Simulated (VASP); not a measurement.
GeW2:

```
Ge W
1.0
     4.66723    0.00000    0.00000
    -2.33361    4.04194    0.00000
     0.00000    0.00000    2.64137
Ge W
1 2
Direct
  0.00000 0.00000 0.00000
  0.66667 0.33333 0.50000
  0.33333 0.66667 0.50000
```

The cell was generated, and may not be a known phase.

```yaml
Program: VASP 6.6.1
Task: relaxation of cell and atoms
Functional: PBE
Potentials_or_basis: VASP PAW PBE potentials, release 64 (Ge_d, W_sv)
Cutoff: 500 eV
k_mesh: 12 × 12 × 18
Occupations: gaussian, width 0.1 eV
Spin: no spin polarisation
```

At the start: pressure 1.7 GPa; volume 16.61 Å³/atom.

Problem. How do energy, volume and symmetry change on relaxing?

Solution. Over 8 steps the energy falls by 4.0 meV/atom and the volume is 16.75 Å³/atom (+0.8 %); space group P6/mmm (No. 191, to 0.1 Å) before and after.

Step by step:
| step | energy change (eV) | largest force (eV/Å) | pressure (GPa) | volume (Å³) |
| --- | --- | --- | --- | --- |
| 1 | 0.0000 | 0.0000 | 1.72 | 49.83 |
| 2 | -0.0030 | 0.0000 | -3.16 | 51.11 |
| 3 | -0.0093 | 0.0000 | -0.96 | 50.51 |
| 4 | -0.0114 | 0.0000 | 0.65 | 50.07 |
| 5 | -0.0118 | 0.0000 | 0.15 | 50.19 |
| 6 | -0.0118 | 0.0000 | 0.15 | 50.20 |
| 7 | -0.0118 | 0.0000 | -0.13 | 50.27 |
| 8 | -0.0119 | 0.0000 | -0.02 | 50.24 |

Final structure:
```yaml
crystal:
  lattice:
    - [4.64631, 0.00000, 0.00000]
    - [-2.32315, 4.02382, 0.00000]
    - [0.00000, 0.00000, 2.68721]
  atoms:
    - { symbol: Ge, position: [0.00000, 0.00000, 0.00000] }
    - { symbol: W, position: [0.66667, 0.33333, 0.50000] }
    - { symbol: W, position: [0.33333, 0.66667, 0.50000] }
```

Cost: the PBE cell relaxation behind this (3 atoms in its input) took 29 min of wall time on one MPI rank of virtual AMD Turin. The command was `mpirun -np 1 vasp_std > vasp.out`. The host was shared, so the time is rough.
